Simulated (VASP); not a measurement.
# Ta2N3 (Pnma) in VASP: a series of runs

Runs on Ta2N3. Level: r2SCAN. Tasks: single point.

All numbers are computed with VASP 6.6.1; they aren't measurements. Logs are shortened: lines on timing, memory, paths and dates and some standing lists are left out, and cuts for length are marked.

## 1. The cell of the first run

Symmetry: Pnma, No. 62, orthorhombic system. The conventional cell has a = 8.364 Å, b = 3.045 Å, c = 8.324 Å, α = 90.00°, β = 90.00°, γ = 90.00°. Within 2.8 Å of Ta (site symmetry m) lie 7 N at 2.13 to 2.25 Å. Within 2.9 Å of Ta (site symmetry m) lie 8 N at 2.22 to 2.64 Å. N (site symmetry m) has 5 Ta at 2.19 to 2.24 Å and 7 N at 2.70 to 2.88 Å within 2.9 Å. N (site symmetry m) has 5 Ta at 2.13 to 2.25 Å and 6 N at 2.46 to 2.86 Å within 2.9 Å. Within 2.9 Å of N (site symmetry m) lie 5 Ta at 2.17 to 2.64 Å and 7 N at 2.46 to 2.88 Å.

## 2. Single point, r2SCAN

Input file POSCAR:

```
Ta2N3
1.0
    8.3636000609      0.0000000000      0.0000000000
    0.0000000000      3.0450576557      0.0000000000
    0.0000000000      0.0000000000      8.3238946451
Ta N
8 12
Direct
    0.0208895200      0.2500000000      0.6869830600
    0.9791104800      0.7500000000      0.3130169400
    0.4791104800      0.7500000000      0.1869830600
    0.5208895200      0.2500000000      0.8130169400
    0.1938835800      0.2500000000      0.0050361000
    0.8061164200      0.7500000000      0.9949639000
    0.3061164200      0.7500000000      0.5050361000
    0.6938835800      0.2500000000      0.4949639000
    0.4538238300      0.2500000000      0.3746683400
    0.5461761700      0.7500000000      0.6253316600
    0.0461761700      0.7500000000      0.8746683400
    0.9538238300      0.2500000000      0.1253316600
    0.1209778200      0.2500000000      0.4514138000
    0.8790221800      0.7500000000      0.5485862000
    0.3790221800      0.7500000000      0.9514138000
    0.6209778200      0.2500000000      0.0485862000
    0.2801643100      0.2500000000      0.6996056000
    0.7198356900      0.7500000000      0.3003944000
    0.2198356900      0.7500000000      0.1996056000
    0.7801643100      0.2500000000      0.8003944000
```

Input file INCAR.step1:

```
SYSTEM = Ta2N3
PREC = Accurate ; ENCUT = 520
ISMEAR = 0 ; SIGMA = 0.05
LREAL = Auto ; LASPH = .True.
NELM = 80 ; NBANDS = 90
GGA = PE ; ALGO = Normal
EDIFF = 1E-4 ; LWAVE = .True.
LCHARG = .False. ; KPAR = 4
```

Input file INCAR.step2:

```
SYSTEM = Ta2N3
PREC = Accurate ; ENCUT = 520
EDIFF = 1E-7 ; ISMEAR = 0
SIGMA = 0.05 ; LREAL = Auto
LASPH = .True. ; NELM = 80
ALGO = Normal ; ISIF = 2
LWAVE = .False. ; LCHARG = .False.
METAGGA = R2SCAN ; LMIXTAU = .True.
NBANDS = 90 ; ISTART = 1
KPAR = 4
```

Input file KPOINTS:

```
regular mesh
0
Gamma
  4 8 4
  0 0 0
```

Potentials or basis: VASP PAW PBE potentials, release 64 (Ta_pv, N).

Run with:

```console
cat potpaw_PBE.64/Ta_pv/POTCAR potpaw_PBE.64/N/POTCAR > POTCAR
cp INCAR.step1 INCAR
mpirun -np 4 vasp_std > vasp.out
cp INCAR.step2 INCAR
mpirun -np 4 vasp_std > vasp.out
```

OUTCAR:

```text
SYSTEM = Ta2N3
   PREC = Accurate
   ENCUT = 520
   EDIFF = 1E-7
   ISMEAR = 0
   LREAL = Auto
   LASPH = .True.
   NELM = 80
   ISIF = 2
   METAGGA = R2SCAN
   ISTART = 1

 ion  position               nearest neighbor table
   1  0.021  0.250  0.687-  13 2.13  17 2.17  11 2.19  11 2.19  20 2.22  14 2.25  14 2.25   5 3.02
                             8 3.17   7 3.21   7 3.21   6 3.48   6 3.48   2 3.48   2 3.48
   2  0.979  0.750  0.313-  14 2.13  18 2.17  12 2.19  12 2.19  19 2.22  13 2.25  13 2.25   6 3.02
                             7 3.17   8 3.21   8 3.21   5 3.48   5 3.48   1 3.48   1 3.48
   3  0.479  0.750  0.187-  15 2.13  19 2.17   9 2.19   9 2.19  18 2.22  16 2.25  16 2.25   7 3.02
                             6 3.17   5 3.21   5 3.21   8 3.48   8 3.48   4 3.48   4 3.48
   4  0.521  0.250  0.813-  16 2.13  20 2.17  10 2.19  10 2.19  17 2.22  15 2.25  15 2.25   8 3.02
                             5 3.17   6 3.21   6 3.21   7 3.48   7 3.48   3 3.48   3 3.48
   5  0.194  0.250  0.005-  15 2.22  15 2.22  19 2.23  19 2.23  11 2.24  11 2.24  12 2.24  17 2.64
                             1 3.02   4 3.17   3 3.21   3 3.21   2 3.48   2 3.48   6 3.58   6 3.58
   6  0.806  0.750  0.995-  16 2.22  16 2.22  20 2.23  20 2.23  12 2.24  12 2.24  11 2.24  18 2.64
                             2 3.02   3 3.17   4 3.21   4 3.21   1 3.48   1 3.48   5 3.58   5 3.58
   7  0.306  0.750  0.505-  13 2.22  13 2.22  17 2.23  17 2.23   9 2.24   9 2.24  10 2.24  19 2.64
                             3 3.02   2 3.17   1 3.21   1 3.21   4 3.48   4 3.48   8 3.58   8 3.58
   8  0.694  0.250  0.495-  14 2.22  14 2.22  18 2.23  18 2.23  10 2.24  10 2.24   9 2.24  20 2.64
                             4 3.02   1 3.17   2 3.21   2 3.21   3 3.48   3 3.48   7 3.58   7 3.58
   9  0.454  0.250  0.375-   3 2.19   3 2.19   7 2.24   7 2.24   8 2.24
  10  0.546  0.750  0.625-   4 2.19   4 2.19   8 2.24   8 2.24   7 2.24
  11  0.046  0.750  0.875-   1 2.19   1 2.19   5 2.24   5 2.24   6 2.24
  12  0.954  0.250  0.125-   2 2.19   2 2.19   6 2.24   6 2.24   5 2.24
  13  0.121  0.250  0.451-   1 2.13   7 2.22   7 2.22   2 2.25   2 2.25
  14  0.879  0.750  0.549-   2 2.13   8 2.22   8 2.22   1 2.25   1 2.25
  15  0.379  0.750  0.951-   3 2.13   5 2.22   5 2.22   4 2.25   4 2.25
  16  0.621  0.250  0.049-   4 2.13   6 2.22   6 2.22   3 2.25   3 2.25
  17  0.280  0.250  0.700-   1 2.17   4 2.22   7 2.23   7 2.23   5 2.64
  18  0.720  0.750  0.300-   2 2.17   3 2.22   8 2.23   8 2.23   6 2.64
  19  0.220  0.750  0.200-   3 2.17   2 2.22   5 2.23   5 2.23   7 2.64
  20  0.780  0.250  0.800-   4 2.17   1 2.22   6 2.23   6 2.23   8 2.64

  LATTYP: Found a simple orthorhombic cell.
 ALAT       =     3.0450576557
 B/A-ratio  =     2.7335753822
 C/A-ratio  =     2.7466146808

  Lattice vectors:

 A1 = (   0.0000000000,   3.0450576557,   0.0000000000)
 A2 = (   0.0000000000,   0.0000000000,   8.3238946451)
 A3 = (   8.3636000609,   0.0000000000,   0.0000000000)

Analysis of symmetry for initial positions (statically):
=====================================================================
 Subroutine PRICEL returns:
 Original cell was already a primitive cell.

 Routine SETGRP: Setting up the symmetry group for a
 simple orthorhombic supercell.

 Subroutine GETGRP returns: Found  8 space group operations
 (whereof  2 operations were pure point group operations)
 out of a pool of  8 trial point group operations.

The static configuration has the point symmetry S_2 .
 The point group associated with its full space group is D_2h.

Analysis of symmetry for dynamics (positions and initial velocities):
=====================================================================
 Subroutine PRICEL returns:
 Original cell was already a primitive cell.

 Routine SETGRP: Setting up the symmetry group for a
 simple orthorhombic supercell.

 Subroutine GETGRP returns: Found  8 space group operations
 (whereof  2 operations were pure point group operations)
 out of a pool of  8 trial point group operations.

The dynamic configuration has the point symmetry S_2 .
 The point group associated with its full space group is D_2h.

 Subroutine INISYM returns: Found  8 space group operations
 (whereof  2 operations are pure point group operations),
 and found     1 'primitive' translations

----------------------------------------------------------------------------------------

                                     Primitive cell

  volume of cell :     211.9900

  direct lattice vectors                    reciprocal lattice vectors
     8.363600061  0.000000000  0.000000000     0.119565736  0.000000000  0.000000000
     0.000000000  3.045057656  0.000000000     0.000000000  0.328401007  0.000000000
     0.000000000  0.000000000  8.323894645     0.000000000  0.000000000  0.120136071

  length of vectors
[... 60 lines left out ...]
     0.000000000  0.000000000  0.030034018     0.000000000  0.000000000  0.250000000

  Length of vectors
     0.029891434  0.041050126  0.030034018

  Shift w.r.t. Gamma in fractional coordinates (k-lattice)
     0.000000000  0.000000000  0.000000000

 Subroutine IBZKPT returns following result:
 ===========================================

 Found     45 irreducible k-points:

 Following reciprocal coordinates:
            Coordinates               Weight
  0.000000  0.000000  0.000000      1.000000
  0.250000  0.000000  0.000000      2.000000
  0.500000  0.000000  0.000000      1.000000
  0.000000  0.125000  0.000000      2.000000
  0.250000  0.125000  0.000000      4.000000
  0.500000  0.125000  0.000000      2.000000
[... 16 lines left out ...]
  0.250000  0.250000  0.250000      8.000000
  0.500000  0.250000  0.250000      4.000000
 [... further k-points ...]
   k-points           NKPTS =     45   k-points in BZ     NKDIM =     45   number of bands    NBANDS=     90
   number of dos      NEDOS =    301   number of ions     NIONS =     20
   total plane-waves  NPLWV =  98304
   dimension x,y,z NGX =    64 NGY =   24 NGZ =   64
   dimension x,y,z NGXF=   128 NGYF=   48 NGZF=  128
   ions per type =               8  12
   NGX,Y,Z   is equivalent  to a cutoff of  12.72, 13.10, 12.78 a.u.
   NGXF,Y,Z  is equivalent  to a cutoff of  25.44, 26.21, 25.56 a.u.
 SYSTEM =  Ta2N3
   PREC   = accura    normal or accurate (medium, high low for compatibility)
   ISTART =      1    job   : 0-new  1-cont  2-samecut
   ICHARG =      0    charge: 1-file 2-atom 10-const
   ISPIN  =      1    spin polarized calculation?
   LNONCOLLINEAR =      F non collinear calculations
   LSORBIT =      F    spin-orbit coupling
   LASPH  =      T    aspherical Exc in radial PAW
   ENCUT  =  520.0 eV  38.22 Ry    6.18 a.u.  15.55  5.66 15.48*2*pi/ulx,y,z
   NELM   =     80;   NELMIN=  2; NELMDL=  0     # of ELM steps
   EDIFF  = 0.1E-06   stopping-criterion for ELM
   LREAL  =      T    real-space projection
   EDIFFG = 0.1E-05   stopping-criterion for IOM
   NSW    =      0    number of steps for IOM
   IBRION =     -1    ionic relax: 0-MD 1-quasi-New 2-CG
   NFREE  =      0    steps in history (QN), initial steepest desc. (CG)
   ISIF   =      2    stress and relaxation
   ISYM   =      2    0-nonsym 1-usesym 2-fastsym
   POTIM  = 0.5000    time-step for ionic-motion
   TEBEG  =    0.0;   TEEND  =   0.0 temperature during run
   PSTRESS=    0.0 pullay stress
   NELECT =     148.0000    total number of electrons
   NUPDOWN=      -1.0000    fix difference up-down
   EMIN   =  10.00;   EMAX   =-10.00  energy-range for DOS
   EFERMI =   0.00;   METHOD = LEGACY
   ISMEAR =     0;   SIGMA  =   0.05  broadening in eV -4-tet -1-fermi 0-gaus
   EFERMI_NEDOS =   21; number of points for ismear=-14 and -15
   IALGO  =     38    algorithm
   IMIX   =      4    mixing-type and parameters
     AMIX     =   0.40;   BMIX     =  1.00
     AMIX_MAG =   1.60;   BMIX_MAG =  1.00
  volume/ion in A,a.u.               =      10.60        71.53
  Fermi-wavevector in a.u.,A,eV,Ry     =   1.452302  2.744453 28.697153  2.109181
  Thomas-Fermi vector in A             =   2.569700
   LORBIT       =      0    0 simple, 1 ext, 2 COOP (PROOUT), +10 PAW based schemes
   METAGGA = R2SCAN    functional components
   LHFCALC =     F    Hartree Fock is set to
   AEXX    =    0.0000 exact exchange contribution
   IVDW    =     0    specifies the selected vdW correction
   LEPSILON=     F    determine dielectric tensor
   LRPA    =     F    only Hartree local field effects (RPA)
 non-spin polarized calculation
 Gauss-broadening in eV      SIGMA  =   0.05
  energy-cutoff  :      520.00
  volume of cell :      211.99
 maximum number of plane-waves:      5759
 NGX is ok and might be reduce to    64

 number of electron     148.0000006 magnetization

 Free energy of the ion-electron system (eV)
  ---------------------------------------------------
  ext. energy  EPLUGINS =         0.00000000
  ---------------------------------------------------
  free energy    TOTEN  =      -522.36386553 eV

  energy without entropy =     -522.35662523  energy(sigma->0) =     -522.36024538

 E-fermi :   7.3545     XC(G=0): -13.7639

 val. band max:        7.3475336850   @ k =   0.0000   0.3750   0.2500
 cond. band min:       7.3601681648   @ k =   0.2500   0.3750   0.2500
 fundamental gap:      0.0126344797
 Fermi energy:         7.3544958232

 k-point     1 :       0.0000    0.0000    0.0000
  band No.  band energies     occupation
      1     -30.1138      2.00000
      2     -30.0187      2.00000
      3     -30.0096      2.00000
      4     -29.9929      2.00000
      5     -29.9893      2.00000
      6     -29.9604      2.00000
[... 2125 lines left out ...]
     85      10.4912      0.00000
     86      10.4912      0.00000

 [... further k-points ...]

 [bands above 86 left out]

------------------------ aborting loop because EDIFF is reached ----------------------------------------

  FORCE on cell =-STRESS in cart. coord.  units (eV):
  Direction    XX          YY          ZZ          XY          YZ          ZX
  --------------------------------------------------------------------------------------
  -------------------------------------------------------------------------------------
  Total      -25.6556017    -25.1774027    -24.1846727      0.0000000     -0.0000000      0.0000000
  in kB     -193.8998332   -190.2857019   -182.7828498      0.0000000     -0.0000000      0.0000000
  external PRESSURE =    -188.9894616 kB  Pullay stress =       0.0000000 kB

 VOLUME and BASIS-vectors are now :
 -----------------------------------------------------------------------------
  energy-cutoff  :      520.00
  volume of cell :      211.99
      direct lattice vectors                 reciprocal lattice vectors
     8.363600061  0.000000000  0.000000000     0.119565736  0.000000000  0.000000000
     0.000000000  3.045057656  0.000000000     0.000000000  0.328401007  0.000000000
     0.000000000  0.000000000  8.323894645     0.000000000  0.000000000  0.120136071

 POSITION                                       TOTAL-FORCE (eV/Angst)
 -----------------------------------------------------------------------------------
      0.17471      0.76126      5.71837         0.075748      0.000000     -0.005929
      8.18889      2.28379      2.60552        -0.075748      0.000000      0.005929
      4.00709      2.28379      1.55643        -0.075748      0.000000     -0.005929
      4.35651      0.76126      6.76747         0.075748      0.000000      0.005929
      1.62156      0.76126      0.04192        -0.040976      0.000000      0.147255
      6.74204      2.28379      8.28197         0.040976      0.000000     -0.147255
[... 12 lines left out ...]
      1.83862      2.28379      1.66150         0.011623     -0.000000     -0.406552
      6.52498      0.76126      6.66240        -0.011623      0.000000      0.406552
 -----------------------------------------------------------------------------------
    total drift:                                0.000000      0.000000     -0.000000

  FREE ENERGIE OF THE ION-ELECTRON SYSTEM (eV)
  ---------------------------------------------------
  free  energy   TOTEN  =      -522.3638655325 eV

  energy  without entropy=     -522.3566252275  energy(sigma->0) =     -522.36024538
```

Run time: 14 min. Hardware: 4 MPI ranks of Intel Xeon Platinum 8488C (Sapphire Rapids), shared host; peak memory 0.68 GiB.

Results:

- Free energy: -522.3639 eV
- Pressure: -18.9 GPa
- Largest force: 0.407 eV/Å
- Band gap on the k mesh: zero (bands 74 and 75 overlap by 1.23 eV)

Forces in eV/Å, atoms in the order of the input:
```
Ta   0.076  0.000 -0.006
Ta  -0.076  0.000  0.006
Ta  -0.076  0.000 -0.006
Ta   0.076  0.000  0.006
Ta  -0.041  0.000  0.147
Ta   0.041  0.000 -0.147
Ta   0.041  0.000  0.147
Ta  -0.041  0.000 -0.147
N    0.057  0.000 -0.022
N   -0.057  0.000  0.022
N   -0.057  0.000 -0.022
N    0.057  0.000  0.022
N   -0.044  0.000  0.318
N    0.044  0.000 -0.318
N    0.044  0.000  0.318
N   -0.044  0.000 -0.318
N   -0.012  0.000 -0.407
N    0.012  0.000  0.407
N    0.012  0.000 -0.407
N   -0.012  0.000  0.407
```

Levels at points of the mesh, in eV from the Fermi level:
| k point | band 71 | band 72 | band 73 | band 74 | band 75 | band 76 | band 77 | band 78 |
| --- | --- | --- | --- | --- | --- | --- | --- | --- |
| (0.00, 0.00, 0.00) | -1.83 | -1.33 | -1.31 | -1.00 | -0.18 | -0.04 | 1.22 | 1.39 |
| (0.50, 0.00, 0.00) | -1.93 | -1.93 | -1.27 | -1.27 | -0.18 | -0.18 | 1.29 | 1.29 |
| (0.00, 0.50, 0.00) | -2.62 | -2.62 | 0.11 | 0.11 | 0.60 | 0.60 | 2.38 | 2.38 |
| (0.50, 0.50, 0.00) | -2.59 | -2.59 | 0.20 | 0.20 | 0.20 | 0.20 | 2.62 | 2.62 |
| (0.00, 0.00, 0.50) | -1.76 | -1.76 | -1.23 | -1.23 | -0.23 | -0.23 | 1.47 | 1.47 |
| (0.50, 0.00, 0.50) | -1.65 | -1.65 | -1.08 | -1.08 | -0.94 | -0.94 | 1.60 | 1.60 |
| (0.00, 0.50, 0.50) | -2.69 | -2.69 | 0.29 | 0.29 | 0.39 | 0.39 | 2.33 | 2.33 |
| (0.50, 0.50, 0.50) | -2.75 | -2.75 | 0.21 | 0.21 | 0.21 | 0.21 | 2.62 | 2.62 |

Caveat: the cell stands under tension; the PAW data sets were made with another functional, which shifts forces and pressure a little; spin-orbit coupling is left out, which moves the levels of the heavy elements.

[end of part 1 of 2]
